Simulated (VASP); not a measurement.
## MoSe2: single point with PBE+D3(BJ)

The system is MoSe2, a slab with vacuum.

```
Mo Se
1.0
     3.23400    0.00000    0.00000
    -1.61700    2.80073    0.00000
     0.00000    0.00000   32.00000
Mo Se
1 2
Cartesian
  0.0000 0.0000 16.0000
  0.0000 1.8672 17.6610
  1.6170 0.9336 14.3390
```

- Program: VASP 6.6.1
- Task: single point
- Functional: PBE
- Dispersion: D3(BJ)
- Potentials or basis: VASP PAW PBE potentials, release 64 (Mo_sv, Se)
- Cutoff: 400 eV
- k mesh: 15 × 15 × 1
- Occupations: fermi-dirac, width 0.1 eV
- Spin: no spin polarisation
- Dipole correction: yes
- Further INCAR settings: ALGO = Normal; EDIFF = 1e-06; NBANDS = 20; NELMDL = -8

```json
{
  "Largest force": "1.195 eV/Å",
  "Band gap on the k mesh": "zero (bands 13 and 14 overlap by 0.32 eV)",
  "Dispersion energy per atom": "-0.360 eV",
  "Work function of the upper face": "4.52 eV",
  "Work function of the lower face": "4.52 eV"
}
```

Forces in eV/Å, atoms in the order of the input:
```
Mo   0.000  0.000  0.000
Se   0.000  0.000  1.195
Se   0.000  0.000 -1.195
```

Levels at points of the mesh, in eV from the Fermi level:
| k point | band 11 | band 12 | band 13 | band 14 | band 15 | band 16 |
| --- | --- | --- | --- | --- | --- | --- |
| (0.00, 0.00, 0.00) | -1.27 | -0.92 | -0.92 | 0.51 | 0.51 | 3.58 |

It took 2.9 min on 1 thread of Intel(R) Xeon(R) Processor (Emerald Rapids), with other jobs on the host, peak memory 0.38 GiB.
